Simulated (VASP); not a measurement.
Input of a VASP 6.6.1 run:

Contents of INCAR:

```
  ALGO = Normal
  EDIFF = 1E-6
  ENCUT = 600
  GGA = PE
  GGA_COMPAT = False
  ISIF = 2
  ISMEAR = 0
  LASPH = True
  LCHARG = False
  LREAL = False
  LWAVE = False
  NBANDS = 21
  NELM = 120
  PREC = Accurate
  SIGMA = 0.1
```

The input KPOINTS:

```
k-points
0
Gamma
  6 6 6
```

File POSCAR:

```
RuC3
1.0
    3.9388583929      0.0000000000      0.0000000000
    0.0000000000      3.9388583929      0.0000000000
    0.0000000000      0.0000000000      3.9388583929
Ru C
1 3
Direct
    0.0000000000      0.0000000000      0.0000000000
    0.5000000000      0.0000000000      0.0000000000
    0.0000000000      0.5000000000      0.0000000000
    0.0000000000      0.0000000000      0.5000000000
```

Potentials or basis: VASP PAW PBE potentials, release 64 (Ru_pv, C).

Run with:

```console
$ cat potpaw_PBE.64/Ru_pv/POTCAR potpaw_PBE.64/C/POTCAR > POTCAR
$ mpirun -np 1 vasp_std > vasp.out
```

Question: Estimate the pressure.

Answer: 0.1 GPa.

Question: Estimate the band gap on the k mesh.

Answer: Zero (bands 13 and 14 overlap by 2.47 eV).

Time and hardware: the PBE single point behind this (4 atoms in its input) took 17 s of wall time on one MPI rank of Intel Xeon (Emerald Rapids). The host was shared, so the time is rough.
